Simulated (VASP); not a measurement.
# YbB (Pm-3m) in VASP: further runs

YbB is run at these levels: PBE; tasks: single point, relaxation of cell and atoms.

Everything below comes from runs of VASP 6.6.1. Logs are shortened: lines on timing, memory, paths and dates and some standing lists are left out, and cuts for length are marked.

### 1 The cell of the first run

The structure is cubic, space group Pm-3m (No. 221). Conventional cell: a = 3.167 Å, b = 3.167 Å, c = 3.167 Å, α = 90.00°, β = 90.00°, γ = 90.00°. Within 3.6 Å of Yb (site symmetry m-3m) lie 8 B at 2.74 Å and 6 Yb at 3.17 Å. Within 3.6 Å of B (site symmetry m-3m) lie 8 Yb at 2.74 Å and 6 B at 3.17 Å.

### 2 Single point, PBE

The input, INCAR:

```
PREC = Accurate ; ENCUT = 520
EDIFF = 1E-7 ; ISMEAR = 0
SIGMA = 0.1 ; LREAL = False
LASPH = True ; NELM = 80
ALGO = Normal ; ISIF = 2
LWAVE = False ; LCHARG = True
GGA = PE ; LELF = True
LVHAR = True ; NBANDS = 20
```

The input, KPOINTS:

```
regular mesh
0
Gamma
  6 6 6
```

The input, POSCAR:

```
YbB
1.0
    3.1669970308      0.0000000000      0.0000000000
    0.0000000000      3.1669970308      0.0000000000
    0.0000000000      0.0000000000      3.1669970308
Yb B
1 1
Direct
    0.0000000000      0.0000000000      0.0000000000
    0.5000000000      0.5000000000      0.5000000000
```

Potentials or basis: VASP PAW PBE potentials, release 64 (Yb, B).

Run with:

```console
$ cat potpaw_PBE.64/Yb/POTCAR potpaw_PBE.64/B/POTCAR > POTCAR
$ mpirun -np 1 vasp_std > vasp.out
```

OUTCAR:

```text
PREC = Accurate
   ENCUT = 520
   EDIFF = 1E-7
   ISMEAR = 0
   LREAL = False
   LASPH = True
   NELM = 80
   ISIF = 2
   GGA = PE

 ion  position               nearest neighbor table
   1  0.000  0.000  0.000-   2 2.74   2 2.74   2 2.74   2 2.74   2 2.74   2 2.74   2 2.74   2 2.74

   2  0.500  0.500  0.500-   1 2.74   1 2.74   1 2.74   1 2.74   1 2.74   1 2.74   1 2.74   1 2.74

  LATTYP: Found a simple cubic cell.
 ALAT       =     3.1669970308

  Lattice vectors:

 A1 = (   3.1669970308,   0.0000000000,   0.0000000000)
 A2 = (   0.0000000000,   3.1669970308,   0.0000000000)
 A3 = (   0.0000000000,   0.0000000000,   3.1669970308)

Analysis of symmetry for initial positions (statically):
=====================================================================
 Subroutine PRICEL returns:
 Original cell was already a primitive cell.

 Routine SETGRP: Setting up the symmetry group for a
 simple cubic supercell.

 Subroutine GETGRP returns: Found 48 space group operations
 (whereof 48 operations were pure point group operations)
 out of a pool of 48 trial point group operations.

The static configuration has the point symmetry O_h .

Analysis of symmetry for dynamics (positions and initial velocities):
=====================================================================
 Subroutine PRICEL returns:
 Original cell was already a primitive cell.

 Routine SETGRP: Setting up the symmetry group for a
 simple cubic supercell.

 Subroutine GETGRP returns: Found 48 space group operations
 (whereof 48 operations were pure point group operations)
 out of a pool of 48 trial point group operations.

The dynamic configuration has the point symmetry O_h .

 Subroutine INISYM returns: Found 48 space group operations
 (whereof 48 operations are pure point group operations),
 and found     1 'primitive' translations

----------------------------------------------------------------------------------------

                                     Primitive cell

  volume of cell :      31.7646

  direct lattice vectors                    reciprocal lattice vectors
     3.166997031  0.000000000  0.000000000     0.315756532  0.000000000  0.000000000
     0.000000000  3.166997031  0.000000000     0.000000000  0.315756532  0.000000000
     0.000000000  0.000000000  3.166997031     0.000000000  0.000000000  0.315756532

  length of vectors
     3.166997031  3.166997031  3.166997031     0.315756532  0.315756532  0.315756532

  position of ions in fractional coordinates (direct lattice)
     0.000000000  0.000000000  0.000000000
     0.500000000  0.500000000  0.500000000

  ion indices of the primitive-cell ions
   primitive index   ion index
                 1           1
                 2           2

----------------------------------------------------------------------------------------

 KPOINTS: regular mesh

Automatic generation of k-mesh.
 Grid dimensions read from file:
 generate k-points for:    6    6    6

 Generating k-lattice:

  Cartesian coordinates                     Fractional coordinates (reciprocal lattice)
     0.052626089  0.000000000  0.000000000     0.166666667  0.000000000  0.000000000
     0.000000000  0.052626089  0.000000000     0.000000000  0.166666667  0.000000000
     0.000000000  0.000000000  0.052626089     0.000000000  0.000000000  0.166666667

  Length of vectors
     0.052626089  0.052626089  0.052626089

  Shift w.r.t. Gamma in fractional coordinates (k-lattice)
     0.000000000  0.000000000  0.000000000

 Subroutine IBZKPT returns following result:
 ===========================================

 Found     20 irreducible k-points:

 Following reciprocal coordinates:
            Coordinates               Weight
  0.000000  0.000000  0.000000      1.000000
  0.166667  0.000000  0.000000      6.000000
  0.333333  0.000000  0.000000      6.000000
  0.500000  0.000000  0.000000      3.000000
  0.166667  0.166667  0.000000     12.000000
  0.333333  0.166667  0.000000     24.000000
[... 12 lines left out ...]
  0.500000  0.500000  0.333333      6.000000
  0.500000  0.500000  0.500000      1.000000
   k-points           NKPTS =     20   k-points in BZ     NKDIM =     20   number of bands    NBANDS=     20
   number of dos      NEDOS =    301   number of ions     NIONS =      2
   total plane-waves  NPLWV =  13824
   dimension x,y,z NGX =    24 NGY =   24 NGZ =   24
   dimension x,y,z NGXF=    48 NGYF=   48 NGZF=   48
   ions per type =               1   1
   NGX,Y,Z   is equivalent  to a cutoff of  12.60, 12.60, 12.60 a.u.
   NGXF,Y,Z  is equivalent  to a cutoff of  25.20, 25.20, 25.20 a.u.
 SYSTEM =  unknown system
   PREC   = accura    normal or accurate (medium, high low for compatibility)
   ISTART =      0    job   : 0-new  1-cont  2-samecut
   ICHARG =      2    charge: 1-file 2-atom 10-const
   ISPIN  =      1    spin polarized calculation?
   LNONCOLLINEAR =      F non collinear calculations
   LSORBIT =      F    spin-orbit coupling
   LASPH  =      T    aspherical Exc in radial PAW
   ENCUT  =  520.0 eV  38.22 Ry    6.18 a.u.   5.89  5.89  5.89*2*pi/ulx,y,z
   NELM   =     80;   NELMIN=  2; NELMDL= -5     # of ELM steps
   EDIFF  = 0.1E-06   stopping-criterion for ELM
   LREAL  =      F    real-space projection
   EDIFFG = 0.1E-05   stopping-criterion for IOM
   NSW    =      0    number of steps for IOM
   IBRION =     -1    ionic relax: 0-MD 1-quasi-New 2-CG
   NFREE  =      0    steps in history (QN), initial steepest desc. (CG)
   ISIF   =      2    stress and relaxation
   ISYM   =      2    0-nonsym 1-usesym 2-fastsym
   POTIM  = 0.5000    time-step for ionic-motion
   TEBEG  =    0.0;   TEEND  =   0.0 temperature during run
   PSTRESS=    0.0 pullay stress
   NELECT =      27.0000    total number of electrons
   NUPDOWN=      -1.0000    fix difference up-down
   EMIN   =  10.00;   EMAX   =-10.00  energy-range for DOS
   EFERMI =   0.00;   METHOD = LEGACY
   ISMEAR =     0;   SIGMA  =   0.10  broadening in eV -4-tet -1-fermi 0-gaus
   EFERMI_NEDOS =   21; number of points for ismear=-14 and -15
   IALGO  =     38    algorithm
   IMIX   =      4    mixing-type and parameters
     AMIX     =   0.40;   BMIX     =  1.00
     AMIX_MAG =   1.60;   BMIX_MAG =  1.00
  volume/ion in A,a.u.               =      15.88       107.18
  Fermi-wavevector in a.u.,A,eV,Ry     =   1.550774  2.930537 32.720639  2.404899
  Thomas-Fermi vector in A             =   2.655389
   LORBIT       =      0    0 simple, 1 ext, 2 COOP (PROOUT), +10 PAW based schemes
   GGA     = PE    functional components
   LHFCALC =     F    Hartree Fock is set to
   AEXX    =    0.0000 exact exchange contribution
   IVDW    =     0    specifies the selected vdW correction
   LEPSILON=     F    determine dielectric tensor
   LRPA    =     F    only Hartree local field effects (RPA)
 non-spin polarized calculation
 Gauss-broadening in eV      SIGMA  =   0.10
  energy-cutoff  :      520.00
  volume of cell :       31.76
 maximum number of plane-waves:       876
 NGX is ok and might be reduce to    24
   NGX = 11   NGY = 11   NGZ = 11

 number of electron      27.0000011 magnetization

 Free energy of the ion-electron system (eV)
  ---------------------------------------------------
  ext. energy  EPLUGINS =         0.00000000
  ---------------------------------------------------
  free energy    TOTEN  =        -9.51029137 eV

  energy without entropy =       -9.49449714  energy(sigma->0) =       -9.50239425

 E-fermi :   3.2804     XC(G=0): -11.5822

 val. band max:        3.2378028306   @ k =   0.5000   0.1667   0.1667
 cond. band min:       3.3038078533   @ k =   0.1667   0.1667   0.0000
 fundamental gap:      0.0660050227
 Fermi energy:         3.2803668772

 k-point     1 :       0.0000    0.0000    0.0000
  band No.  band energies     occupation
      1     -48.0692      2.00000
      2     -19.9952      2.00000
      3     -19.9952      2.00000
      4     -19.9952      2.00000
      5      -5.6860      2.00000
      6       2.6157      2.00000
[... 12 lines left out ...]
     19      11.1169      0.00000
     20      11.1169      0.00000

 k-point     2 :       0.1667    0.0000    0.0000
  band No.  band energies     occupation
      1     -48.0582      2.00000
      2     -20.2143      2.00000
      3     -19.9747      2.00000
      4     -19.9747      2.00000
      5      -5.1699      2.00000
      6       2.4170      2.00000
[... 12 lines left out ...]
     19      11.5222      0.00000
     20      11.5222      0.00000

 k-point     3 :       0.3333    0.0000    0.0000
  band No.  band energies     occupation
      1     -48.0362      2.00000
      2     -20.6257      2.00000
      3     -19.9333      2.00000
      4     -19.9333      2.00000
      5      -3.8308      2.00000
      6       0.5712      2.00000
[... 12 lines left out ...]
     19      12.4712      0.00000
     20      12.4712      0.00000

 k-point     4 :       0.5000    0.0000    0.0000
  band No.  band energies     occupation
      1     -48.0251      2.00000
      2     -20.8197      2.00000
      3     -19.9125      2.00000
      4     -19.9125      2.00000
      5      -2.4236      2.00000
      6      -1.1765      2.00000
[... 12 lines left out ...]
     19      12.8534      0.00000
     20      13.1555      0.00000

 k-point     5 :       0.1667    0.1667    0.0000
  band No.  band energies     occupation
      1     -48.0473      2.00000
      2     -20.2059      2.00000
      3     -20.1727      2.00000
      4     -19.9548      2.00000
      5      -4.7009      2.00000
      6       2.3195      2.00000
[... 12 lines left out ...]
     19      10.9130      0.00000
     20      12.5486      0.00000
[... 261 lines left out ...]
      6       1.1840      2.00000
[... 12 lines left out ...]
     19      13.2260      0.00000
     20      13.2260      0.00000

 k-point    18 :       0.5000    0.3333    0.3333
  band No.  band energies     occupation
      1     -47.9617      2.00000
      2     -20.6140      2.00000
      3     -20.4210      2.00000
      4     -20.3957      2.00000
      5      -1.8639      2.00000
      6       0.7830      2.00000
[... 12 lines left out ...]
     19      13.4469      0.00000
     20      13.9948      0.00000

 k-point    19 :       0.5000    0.5000    0.3333
  band No.  band energies     occupation
      1     -47.9512      2.00000
      2     -20.5806      2.00000
      3     -20.5806      2.00000
      4     -20.3792      2.00000
      5      -1.4984      2.00000
      6       0.6154      2.00000
[... 12 lines left out ...]
     19      13.7966      0.00000
     20      13.8689      0.00000

 k-point    20 :       0.5000    0.5000    0.5000
  band No.  band energies     occupation
      1     -47.9408      2.00000
      2     -20.5483      2.00000
      3     -20.5483      2.00000
      4     -20.5483      2.00000
      5      -0.1360      2.00000
      6       0.2315      2.00000
[... 12 lines left out ...]
     19      13.9397      0.00000
     20      13.9397      0.00000

------------------------ aborting loop because EDIFF is reached ----------------------------------------

  FORCE on cell =-STRESS in cart. coord.  units (eV):
  Direction    XX          YY          ZZ          XY          YZ          ZX
  --------------------------------------------------------------------------------------
  -------------------------------------------------------------------------------------
  Total        0.0021487      0.0021487      0.0021487      0.0000000      0.0000000     -0.0000000
  in kB        0.1083775      0.1083775      0.1083775      0.0000000      0.0000000     -0.0000000
  external PRESSURE =       0.1083775 kB  Pullay stress =       0.0000000 kB

 VOLUME and BASIS-vectors are now :
 -----------------------------------------------------------------------------
  energy-cutoff  :      520.00
  volume of cell :       31.76
      direct lattice vectors                 reciprocal lattice vectors
     3.166997031  0.000000000  0.000000000     0.315756532  0.000000000  0.000000000
     0.000000000  3.166997031  0.000000000     0.000000000  0.315756532  0.000000000
     0.000000000  0.000000000  3.166997031     0.000000000  0.000000000  0.315756532

 POSITION                                       TOTAL-FORCE (eV/Angst)
 -----------------------------------------------------------------------------------
      0.00000      0.00000      0.00000         0.000000      0.000000      0.000000
      1.58350      1.58350      1.58350         0.000000      0.000000      0.000000
 -----------------------------------------------------------------------------------
    total drift:                                0.000000      0.000000      0.000000

  FREE ENERGIE OF THE ION-ELECTRON SYSTEM (eV)
  ---------------------------------------------------
  free  energy   TOTEN  =        -9.5102913725 eV

  energy  without entropy=       -9.4944971359  energy(sigma->0) =       -9.50239425
```

It took 87 s on 1 thread of Intel Xeon 8259CL, shared host; peak memory 0.15 GiB.

Results:

| Quantity | Value |
| --- | --- |
| Free energy | -9.5103 eV |
| Pressure | 0.0 GPa |

Caveat: spin-orbit coupling is left out, which moves the levels of the heavy elements; without U or exact exchange the f levels are misplaced, which can close gaps and shift moments and volumes.

### 3 Relaxation of cell and atoms, PBE

This run uses another cell than the first one, of 14.79 Å³/atom, 0.931 times its volume.

The input, INCAR:

```
SYSTEM = YbB
PREC = Accurate
ENCUT = 600
EDIFF = 1E-6
ISMEAR = 0
SIGMA = 0.1
LREAL = .False.
LASPH = .True.
NELM = 80
ALGO = Normal
ISIF = 3
LWAVE = .False.
LCHARG = .False.
GGA = PE
IBRION = 2
NSW = 90
EDIFFG = -0.04
```

The input, KPOINTS:

```
Automatic mesh
0
Gamma
  6 6 6
  0 0 0
```

The input, POSCAR:

```
YbB
1.0
    3.0929206100      0.0000000000      0.0000000000
    0.0000000000      3.0929206100      0.0000000000
    0.0000000000      0.0000000000      3.0929206100
Yb B
1 1
Direct
    0.0000000000      0.0000000000      0.0000000000
    0.5000000000      0.5000000000      0.5000000000
```

Potentials or basis: VASP PAW PBE potentials, release 64 (Yb, B).

Run with:

```console
$ cat potpaw_PBE.64/Yb/POTCAR potpaw_PBE.64/B/POTCAR > POTCAR
$ mpirun -np 1 vasp_std > vasp.out
```

OUTCAR:

```text
SYSTEM = YbB
   PREC = Accurate
   ENCUT = 600
   EDIFF = 1E-6
   ISMEAR = 0
   LREAL = .False.
   LASPH = .True.
   NELM = 80
   ISIF = 3
   GGA = PE
   IBRION = 2
   NSW = 90
   EDIFFG = -0.04

 ion  position               nearest neighbor table
   1  0.000  0.000  0.000-   2 2.68   2 2.68   2 2.68   2 2.68   2 2.68   2 2.68   2 2.68   2 2.68

   2  0.500  0.500  0.500-   1 2.68   1 2.68   1 2.68   1 2.68   1 2.68   1 2.68   1 2.68   1 2.68

  LATTYP: Found a simple cubic cell.
 ALAT       =     3.0929206100

  Lattice vectors:

 A1 = (   3.0929206100,   0.0000000000,   0.0000000000)
 A2 = (   0.0000000000,   3.0929206100,   0.0000000000)
[... 176 lines left out ...]

  FORCE on cell =-STRESS in cart. coord.  units (eV):
  Direction    XX          YY          ZZ          XY          YZ          ZX
  --------------------------------------------------------------------------------------
  -------------------------------------------------------------------------------------
  Total        1.1780782      1.1780782      1.1780782      0.0000000     -0.0000000      0.0000000
  in kB       63.7937878     63.7937878     63.7937878      0.0000000     -0.0000000      0.0000000
  external PRESSURE =      63.7937878 kB  Pullay stress =       0.0000000 kB
[... 59 lines left out ...]
--------------------------------------- Ionic step        3  -------------------------------------------

 number of electron      27.0000016 magnetization

 Free energy of the ion-electron system (eV)
  ---------------------------------------------------
  ext. energy  EPLUGINS =         0.00000000
  ---------------------------------------------------
  free energy    TOTEN  =        -9.51019590 eV

  energy without entropy =       -9.49431667  energy(sigma->0) =       -9.50225628

 E-fermi :   3.2994     XC(G=0): -11.6022

 val. band max:        3.2550163067   @ k =   0.5000   0.1667   0.1667
 cond. band min:       3.3229331611   @ k =   0.1667   0.1667   0.0000
 fundamental gap:      0.0679168544
 Fermi energy:         3.2993640771

 k-point     1 :       0.0000    0.0000    0.0000
  band No.  band energies     occupation
      1     -48.0470      2.00000
      2     -19.9693      2.00000
      3     -19.9693      2.00000
      4     -19.9693      2.00000
      5      -5.6811      2.00000
      6       2.6325      2.00000
[... 418 lines left out ...]
  FREE ENERGIE OF THE ION-ELECTRON SYSTEM (eV)
  ---------------------------------------------------
  free  energy   TOTEN  =        -9.5101959005 eV

  energy  without entropy=       -9.4943166656  energy(sigma->0) =       -9.50225628

 reached required accuracy - stopping structural energy minimisation
```

CONTCAR:

```text
YbB
   1.00000000000000
     3.1628731171575541    0.0000000000000000    0.0000000000000000
     0.0000000000000000    3.1628731171575541   -0.0000000000000000
    -0.0000000000000000   -0.0000000000000000    3.1628731171575541
  Yb              B
     1     1
Direct
     0.0000000000000000    0.0000000000000000    0.0000000000000000
     0.5000000000000000    0.5000000000000000    0.5000000000000000

  0.00000000E+00  0.00000000E+00  0.00000000E+00
  0.00000000E+00  0.00000000E+00  0.00000000E+00
```

Run time: 5.1 min. Hardware: 1 thread of Intel Xeon 8259CL, shared host; peak memory 0.18 GiB.

Results:

```
Free energy                            : -9.5102 eV
Relaxed volume                         : 15.82 Å³/atom
Relaxed cell                           : a = 3.163 Å, b = 3.163 Å, c = 3.163 Å, α = 90.00°, β = 90.00°, γ = 90.00°
Space group after relaxing (to 0.05 Å) : Pm-3m (No. 221)
Energy gained by relaxing              : 22.3 meV/atom
Ionic steps                            : 3
Pressure after relaxing                : 0.0 GPa
```

Step by step:
```
step  energy change (eV)  largest force (eV/Å)  pressure (GPa)  volume (Å³)
   1              0.0000                0.0000            6.38        29.59
   2             -0.0437                0.0000           -2.69        32.18
   3             -0.0446                0.0000            0.03        31.64
```

Final structure:
```xyz
2
Lattice="3.1629 0.0000 0.0000 0.0000 3.1629 0.0000 0.0000 0.0000 3.1629" Properties=species:S:1:pos:R:3 pbc="T T T"
Yb    0.0000    0.0000    0.0000
B     1.5814    1.5814    1.5814
```

Levels at points of the mesh, in eV from the Fermi level:
| k point | band 12 | band 13 | band 14 | band 15 | band 16 | band 17 |
| --- | --- | --- | --- | --- | --- | --- |
| (0.00, 0.00, 0.00) | -0.55 | 0.62 | 0.62 | 2.86 | 2.86 | 2.86 |
| (0.50, 0.00, 0.00) | -0.45 | -0.45 | 1.06 | 1.06 | 1.89 | 8.46 |
| (0.50, 0.50, 0.00) | -0.44 | -0.18 | -0.18 | 0.90 | 3.83 | 4.98 |
| (0.50, 0.50, 0.50) | -0.51 | -0.51 | -0.51 | -0.17 | 8.30 | 8.30 |

Caveat: spin-orbit coupling is left out, which moves the levels of the heavy elements; without U or exact exchange the f levels are misplaced, which can close gaps and shift moments and volumes.
